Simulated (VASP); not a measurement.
Write the native input for VASP 6.6.1 that does the following.

| Quantity | Value |
| --- | --- |
| Task | single point |
| Functional | PBE |
| Potentials or basis | VASP PAW PBE potentials, release 64 (In_d, O, C) |
| Cutoff | 520 eV |
| k mesh | 1 × 1 × 1, shifted |
| Occupations | fermi-dirac, width 0.01 eV |
| Spin | no spin polarisation |
| Dipole correction | no |
| Further INCAR settings | LREAL = Auto; ALGO = Normal; EDIFF = 1e-06; NBANDS = 204 |

The structure of In16CO24 (a cell with a defect) lies in POSCAR:

```
In16CO24
1.0
   -5.1442825100      5.1442825100      5.1442825100
    5.1442825100     -5.1442825100      5.1442825100
    5.1442825100      5.1442825100     -5.1442825100
In O C
16 24 1
Direct
    0.2869123142      0.5320745886      0.7477448979
    0.7655395077      0.5082534824      0.3068074113
    0.0030523207      0.5008329140     -0.0003837270
    0.0024449474      0.0068003652      0.5009162104
    0.7612077082      0.2848253371      0.5365573323
    0.2571485912      0.7192191511      0.4662252696
    0.7836150118      0.0323247216      0.7475280552
    0.2123074497      0.9609175799      0.2386787657
    0.5360482234      0.7481237651      0.2799394274
    0.7518847366      0.7768415697      0.0300687219
    0.5077178392     -0.0037190804      0.0007810613
    0.4972868413      0.4990972006      0.4940990303
    0.2407080089      0.2199614811      0.9698520620
    0.4516963241      0.2345889826      0.6723335068
    0.9689473683      0.2493876449      0.2176469698
    0.0443343653      0.7561130230      0.7890319966
    0.5371691766      0.7711728491      0.5391638182
    0.7768240745      0.5518574251      0.5568992361
    0.6158834578      0.3720808483      1.0198812934
    0.7797130100      0.7384738285      0.2743933672
    0.2308452146      0.4518673878      0.4623411516
    0.2743156110      0.0150395123      0.0402927910
    0.4625014267      0.4599363459      0.2260704963
    0.9579930710      0.7260673365      0.9896010746
    0.7489156151      0.2412765041      0.2814351656
    0.9800793386      0.5158082774      0.2447166340
    0.2161245029      0.9470008676      0.4800141701
    0.0425651195      0.2745540311      0.0110191266
    0.0455067348      0.4971419231      0.7674644603
    0.7379089295      0.9864061684      0.9543056763
    0.2771862737      0.7351789084      0.2206777131
    0.9930822209      0.9568544283      0.7274520777
    0.7397702192      0.2662822264      0.7660391886
    0.2627147707      0.7654957698      0.7217481724
    0.2311778169      0.2723121246      0.7438389110
    0.4988968812      0.7641916035      0.0340824983
    0.0091428688      0.0444509024      0.2700846031
    0.7645990461      0.0342994382      0.4887446393
    0.5418734283      0.5320862520      0.7624608470
    0.4649686317      0.2233159819      0.4366499110
    0.5243114068      0.2026765633      0.9083551479
```

These files were run (other wordings do the same):

INCAR

```
  ALGO = Normal
  EDIFF = 1E-6
  ENCUT = 520
  GGA = PE
  GGA_COMPAT = F
  ISIF = 2
  ISMEAR = -1
  LASPH = T
  LCHARG = F
  LREAL = Auto
  LWAVE = F
  NBANDS = 204
  NELM = 120
  PREC = Accurate
  SIGMA = 0.01
```

KPOINTS

```
Automatic mesh
0
Gamma
  1 1 1
  0.25 0.25 0.25
```

Potentials or basis: VASP PAW PBE potentials, release 64 (In_d, O, C).

Command:

```console
$ cat potpaw_PBE.64/In_d/POTCAR potpaw_PBE.64/O/POTCAR potpaw_PBE.64/C/POTCAR > POTCAR
$ mpirun -np 1 vasp_std > vasp.out
```

It gave:

- Pressure: 4.6 GPa
- Largest force: 0.402 eV/Å
- Band gap on the k mesh: 0.81 eV

Caveat: the k points lie up to 0.86 Å⁻¹ apart, too coarse for converged energies, forces and pressures; spin-orbit coupling is left out, which moves the levels of the heavy elements.

It took 7.2 min on 1 thread of Intel Xeon 8259CL, on a shared host, peak memory 0.72 GiB.
